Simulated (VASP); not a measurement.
# Au (Fm-3m) in VASP: relaxation of cell and atoms with PBEsol

Aim: the relaxation of cell and atoms of Au with PBEsol.

Program: VASP 6.6.1. These are calculated values, not measurements. Logs are shortened: lines on timing, memory, paths and dates and some standing lists are left out, and cuts for length are marked.

### Step 1. The cell of the first run

The structure is cubic, space group Fm-3m (No. 225). Conventional cell: a = 3.937 Å, b = 3.937 Å, c = 3.937 Å, α = 90.00°, β = 90.00°, γ = 90.00°. Au (site symmetry m-3m) has 12 Au at 2.78 Å within 3.7 Å.

### Step 2. Relaxation of cell and atoms, PBEsol, target pressure 26 GPa, at which the enthalpy is minimised

INCAR reads:

```
  PREC = Accurate
  ENCUT = 500
  EDIFF = 1E-7
  ISMEAR = -1
  SIGMA = 0.1
  LREAL = F
  LASPH = T
  NELM = 120
  ALGO = Normal
  ISIF = 3
  LWAVE = F
  LCHARG = F
  GGA = PS
  IBRION = 2
  NSW = 60
  EDIFFG = -0.005
  PSTRESS = 260.0
  GGA_COMPAT = F
  NELMIN = 4
```

KPOINTS reads:

```
regular mesh
0
Gamma
  17 17 17
```

POSCAR reads:

```
Au
1.0
    0.0000000000      1.9685963366      1.9685963366
    1.9685963366      0.0000000000      1.9685963366
    1.9685963366      1.9685963366      0.0000000000
Au
1
Direct
    0.0000000000      0.0000000000      0.0000000000
```

Potentials or basis: VASP PAW PBE potentials, release 64 (Au).

The run is started by

```
$ cat potpaw_PBE.64/Au/POTCAR > POTCAR
$ mpirun -np 1 vasp_std > vasp.out
```

OUTCAR:

```text
PREC = Accurate
   ENCUT = 500
   EDIFF = 1E-7
   ISMEAR = -1
   LREAL = F
   LASPH = T
   NELM = 120
   ISIF = 3
   GGA = PS
   IBRION = 2
   NSW = 60
   EDIFFG = -0.005
   PSTRESS = 260.0
   NELMIN = 4

 ion  position               nearest neighbor table
   1  0.000  0.000  0.000-

  LATTYP: Found a face centered cubic cell.
 ALAT       =     3.9371926732

  Lattice vectors:

 A1 = (   0.0000000000,   1.9685963366,   1.9685963366)
 A2 = (   1.9685963366,   0.0000000000,   1.9685963366)
 A3 = (   1.9685963366,   1.9685963366,   0.0000000000)

Analysis of symmetry for initial positions (statically):
=====================================================================
 Subroutine PRICEL returns:
 Original cell was already a primitive cell.

 Routine SETGRP: Setting up the symmetry group for a
 face centered cubic supercell.

 Subroutine GETGRP returns: Found 48 space group operations
 (whereof 48 operations were pure point group operations)
 out of a pool of 48 trial point group operations.

The static configuration has the point symmetry O_h .

Analysis of symmetry for dynamics (positions and initial velocities):
=====================================================================
 Subroutine PRICEL returns:
 Original cell was already a primitive cell.

 Routine SETGRP: Setting up the symmetry group for a
 face centered cubic supercell.

 Subroutine GETGRP returns: Found 48 space group operations
 (whereof 48 operations were pure point group operations)
 out of a pool of 48 trial point group operations.

The dynamic configuration has the point symmetry O_h .

 Subroutine INISYM returns: Found 48 space group operations
 (whereof 48 operations are pure point group operations),
 and found     1 'primitive' translations

----------------------------------------------------------------------------------------

                                     Primitive cell

  volume of cell :      15.2581

  direct lattice vectors                    reciprocal lattice vectors
     0.000000000  1.968596337  1.968596337    -0.253988078  0.253988078  0.253988078
     1.968596337  0.000000000  1.968596337     0.253988078 -0.253988078  0.253988078
     1.968596337  1.968596337  0.000000000     0.253988078  0.253988078 -0.253988078

  length of vectors
     2.784015638  2.784015638  2.784015638     0.439920256  0.439920256  0.439920256

  position of ions in fractional coordinates (direct lattice)
     0.000000000  0.000000000  0.000000000

  ion indices of the primitive-cell ions
   primitive index   ion index
                 1           1

----------------------------------------------------------------------------------------

 KPOINTS: regular mesh

Automatic generation of k-mesh.
 Grid dimensions read from file:
 generate k-points for:   17   17   17

 Generating k-lattice:

  Cartesian coordinates                     Fractional coordinates (reciprocal lattice)
    -0.014940475  0.014940475  0.014940475     0.058823529  0.000000000  0.000000000
     0.014940475 -0.014940475  0.014940475     0.000000000  0.058823529  0.000000000
     0.014940475  0.014940475 -0.014940475     0.000000000  0.000000000  0.058823529

  Length of vectors
     0.025877662  0.025877662  0.025877662

  Shift w.r.t. Gamma in fractional coordinates (k-lattice)
     0.000000000  0.000000000  0.000000000

 Subroutine IBZKPT returns following result:
 ===========================================

 Found    165 irreducible k-points:

 Following reciprocal coordinates:
            Coordinates               Weight
  0.000000  0.000000  0.000000      1.000000
  0.058824  0.000000  0.000000      8.000000
  0.117647  0.000000  0.000000      8.000000
  0.176471  0.000000  0.000000      8.000000
  0.235294  0.000000  0.000000      8.000000
  0.294118  0.000000  0.000000      8.000000
[... 16 lines left out ...]
 -0.176471  0.058824  0.000000     24.000000
 -0.117647  0.058824  0.000000     24.000000
 [... further k-points ...]
   k-points           NKPTS =    165   k-points in BZ     NKDIM =    165   number of bands    NBANDS=      9
   number of dos      NEDOS =    301   number of ions     NIONS =      1
   total plane-waves  NPLWV =   8000
   dimension x,y,z NGX =    20 NGY =   20 NGZ =   20
   dimension x,y,z NGXF=    40 NGYF=   40 NGZF=   40
   ions per type =               1
   NGX,Y,Z   is equivalent  to a cutoff of  11.94, 11.94, 11.94 a.u.
   NGXF,Y,Z  is equivalent  to a cutoff of  23.89, 23.89, 23.89 a.u.
 SYSTEM =  unknown system
   PREC   = accura    normal or accurate (medium, high low for compatibility)
   ISTART =      0    job   : 0-new  1-cont  2-samecut
   ICHARG =      2    charge: 1-file 2-atom 10-const
   ISPIN  =      1    spin polarized calculation?
   LNONCOLLINEAR =      F non collinear calculations
   LSORBIT =      F    spin-orbit coupling
   LASPH  =      T    aspherical Exc in radial PAW
   ENCUT  =  500.0 eV  36.75 Ry    6.06 a.u.   5.08  5.08  5.08*2*pi/ulx,y,z
   NELM   =    120;   NELMIN=  4; NELMDL= -5     # of ELM steps
   EDIFF  = 0.1E-06   stopping-criterion for ELM
   LREAL  =      F    real-space projection
   EDIFFG = -.5E-02   stopping-criterion for IOM
   NSW    =     60    number of steps for IOM
   IBRION =      2    ionic relax: 0-MD 1-quasi-New 2-CG
   NFREE  =      1    steps in history (QN), initial steepest desc. (CG)
   ISIF   =      3    stress and relaxation
   ISYM   =      2    0-nonsym 1-usesym 2-fastsym
   POTIM  = 0.5000    time-step for ionic-motion
   TEBEG  =    0.0;   TEEND  =   0.0 temperature during run
   PSTRESS=  260.0 pullay stress
   NELECT =      11.0000    total number of electrons
   NUPDOWN=      -1.0000    fix difference up-down
   EMIN   =  10.00;   EMAX   =-10.00  energy-range for DOS
   EFERMI =   0.00;   METHOD = LEGACY
   ISMEAR =    -1;   SIGMA  =   0.10  broadening in eV -4-tet -1-fermi 0-gaus
   EFERMI_NEDOS =   21; number of points for ismear=-14 and -15
   IALGO  =     38    algorithm
   IMIX   =      4    mixing-type and parameters
     AMIX     =   0.40;   BMIX     =  1.00
     AMIX_MAG =   1.60;   BMIX_MAG =  1.00
  volume/ion in A,a.u.               =      15.26       102.97
  Fermi-wavevector in a.u.,A,eV,Ry     =   1.467931  2.773988 29.318136  2.154822
  Thomas-Fermi vector in A             =   2.583490
   LORBIT       =      0    0 simple, 1 ext, 2 COOP (PROOUT), +10 PAW based schemes
   GGA     = PS    functional components
   LHFCALC =     F    Hartree Fock is set to
   AEXX    =    0.0000 exact exchange contribution
   IVDW    =     0    specifies the selected vdW correction
   LEPSILON=     F    determine dielectric tensor
   LRPA    =     F    only Hartree local field effects (RPA)
 conjugate gradient relaxation of ions
 non-spin polarized calculation
  energy-cutoff  :      500.00
  volume of cell :       15.26
 maximum number of plane-waves:       394
   NGX = 11   NGY = 11   NGZ = 11

--------------------------------------- Ionic step        1  -------------------------------------------

 number of electron      11.0000002 magnetization

 Free energy of the ion-electron system (eV)
  ---------------------------------------------------
  ext. energy  EPLUGINS =         0.00000000
  ---------------------------------------------------
  free energy    TOTEN  =        -3.80515465 eV

  energy without entropy =       -3.79753456  energy(sigma->0) =       -3.80134461

------------------------ aborting loop because EDIFF is reached ----------------------------------------

  FORCE on cell =-STRESS in cart. coord.  units (eV):
  Direction    XX          YY          ZZ          XY          YZ          ZX
  --------------------------------------------------------------------------------------
  -------------------------------------------------------------------------------------
  Total        2.4328173      2.4328173      2.4328173      0.0000000      0.0000000     -0.0000000
  in kB      255.4583298    255.4583298    255.4583298      0.0000000      0.0000000     -0.0000000
  external PRESSURE =      -4.5416702 kB  Pullay stress =     260.0000000 kB
[... 59 lines left out ...]
  enthalpy is  TOTEN    =        -1.3287731096 eV   P V=        2.4606019329

--------------------------------------- Ionic step        3  -------------------------------------------

 number of electron      11.0000001 magnetization

 Free energy of the ion-electron system (eV)
  ---------------------------------------------------
  ext. energy  EPLUGINS =         0.00000000
  ---------------------------------------------------
  free energy    TOTEN  =        -3.80158513 eV

  energy without entropy =       -3.79399455  energy(sigma->0) =       -3.79778984

 E-fermi :  11.3723     XC(G=0): -13.5572

 val. band max:       11.3365612566   @ k =  -0.4118   0.1176   0.0000
 cond. band min:      11.4405287391   @ k =   0.4706   0.4118   0.0000
 fundamental gap:      0.1039674825
 Fermi energy:        11.3722576504

 k-point     1 :       0.0000    0.0000    0.0000
  band No.  band energies     occupation
      1       0.0941      2.00000
      2       5.9319      2.00000
      3       5.9319      2.00000
      4       5.9319      2.00000
      5       7.7918      2.00000
      6       7.7918      2.00000
      7      25.5509      0.00000
      8      30.1964      0.00000
      9      30.1964      0.00000
[... 265 lines left out ...]
 k-point    24 :      -0.1176    0.0588    0.0000
  band No.  band energies     occupation
      1       0.9117      2.00000
      2       5.6324      2.00000
      3       6.1999      2.00000
      4       6.2303      2.00000
      5       7.5248      2.00000
      6       7.8708      2.00000
      7      26.5004      0.00000
      8      27.1810      0.00000
      9      30.2901      0.00000

 [... further k-points ...]

------------------------ aborting loop because EDIFF is reached ----------------------------------------

  FORCE on cell =-STRESS in cart. coord.  units (eV):
  Direction    XX          YY          ZZ          XY          YZ          ZX
  --------------------------------------------------------------------------------------
  -------------------------------------------------------------------------------------
  Total        2.4736052      2.4736052      2.4736052     -0.0000000      0.0000000      0.0000000
  in kB      260.1196562    260.1196562    260.1196562     -0.0000000      0.0000000      0.0000000
  external PRESSURE =       0.1196562 kB  Pullay stress =     260.0000000 kB
[... 16 lines left out ...]
  FREE ENERGIE OF THE ION-ELECTRON SYSTEM (eV)
  ---------------------------------------------------
  free  energy   TOTEN  =        -3.8015851347 eV

  energy  without entropy=       -3.7939945480  energy(sigma->0) =       -3.79778984

  enthalpy is  TOTEN    =        -1.3291178459 eV   P V=        2.4724672889

 reached required accuracy - stopping structural energy minimisation
```

It took 27 s on 1 thread of Intel Xeon (Emerald Rapids), shared host; peak memory 0.15 GiB.

What came out:

```yaml
Free_energy: -3.8016 eV
Relaxed_volume: 15.24 Å³/atom
Relaxed_cell: a = 2.783 Å, b = 2.783 Å, c = 2.783 Å, α = 60.00°, β = 60.00°, γ = 60.00°
Space_group_after_relaxing_to_0.1_Å: Fm-3m (No. 225)
Energy_change_on_relaxing_the_run_minimises_the_enthalpy: +3.6 meV/atom
Ionic_steps: 3
Pressure_after_relaxing: 26.0 GPa
Band_gap_on_the_k_mesh: zero (an odd number of electrons rules out a gap without spin polarisation)
```

Step by step:
| step | energy change (eV) | largest force (eV/Å) | pressure (GPa) | volume (Å³) |
| --- | --- | --- | --- | --- |
| 1 | 0.0000 | 0.0000 | 25.55 | 15.26 |
| 2 | 0.0158 | 0.0000 | 27.51 | 15.16 |
| 3 | 0.0036 | 0.0000 | 26.01 | 15.24 |

Final structure:
```yaml
crystal:
  lattice:
    - [0.00000, 1.96764, 1.96764]
    - [1.96764, 0.00000, 1.96764]
    - [1.96764, 1.96764, 0.00000]
  atoms:
    - { symbol: Au, position: [0.00000, 0.00000, 0.00000] }
```

Levels at points of the mesh, in eV from the Fermi level:
```tsv
k point	band 2	band 3	band 4	band 5	band 6	band 7	band 8	band 9
(0.00, 0.00, 0.00)	-5.44	-5.44	-5.44	-3.58	-3.58	14.18	18.82	18.82
```

Caveat: the cell is relaxed towards a set pressure, so the run minimises the enthalpy, not the energy; the PAW data sets were made with another functional, which shifts forces and pressure a little; spin-orbit coupling is left out, which moves the levels of the heavy elements.

The gap in the log of VASP goes by the Fermi energy; the results here count the filled bands.